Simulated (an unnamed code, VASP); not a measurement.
# CdS: VASP beside the unnamed code

```xyz
2
Lattice="0.0000 2.9098 2.9817 2.9098 0.0000 2.9817 2.9098 2.9098 0.0000" Properties=species:S:1:pos:R:3 pbc="T T T"
Cd    0.0000    0.0000    0.0000
S     1.4549    1.4549    1.4908
```

Change from the starting cell: epitaxial_xy strain -1.0%.

Alike in both runs: task single point; functional HSE06; k mesh 6 × 6 × 6; no spin polarisation.

```csv
,VASP,unnamed code
version,VASP 6.6.1,unnamed code
potentials or method,"VASP PAW PBE potentials, release 64 (Cd, S)","plane waves, PAW"
plane-wave cutoff (eV),520,420
occupations,"gaussian, width 0.01 eV",fixed
valence electrons in the cell,18,26
```

|  | VASP | unnamed code | unnamed code less VASP |
| --- | --- | --- | --- |
| gap on the k mesh at the Fermi level (eV) | 2.10 | 2.09 | -0.004 |
| pressure (GPa) | 0.8 | 0.6 | -0.28 |
| traceless stress, the component that is largest in VASP (GPa) | -0.35 | -0.35 | -0.006 |

VASP's potentials hold 18 valence electrons a cell and the unnamed code's 26, so a difference there can come from the potentials and not from the codes. The unnamed code's warnings: stress exchange threshold loose, stress scf threshold loose.

Cost of the runs:

- unnamed code: 111 s of wall time on 4 threads of an Intel Xeon at 2.5 GHz (Skylake/Cascade Lake), started by `dft run input.yaml --threads 4 --pin off --max-ram 4608MiB --backend cpu --events-out ev --progress --plain --runs-dir out`.

Each run was timed once on a host shared with other jobs, which can slow it. A time includes anything else that the run computed. The unnamed code was a development build.
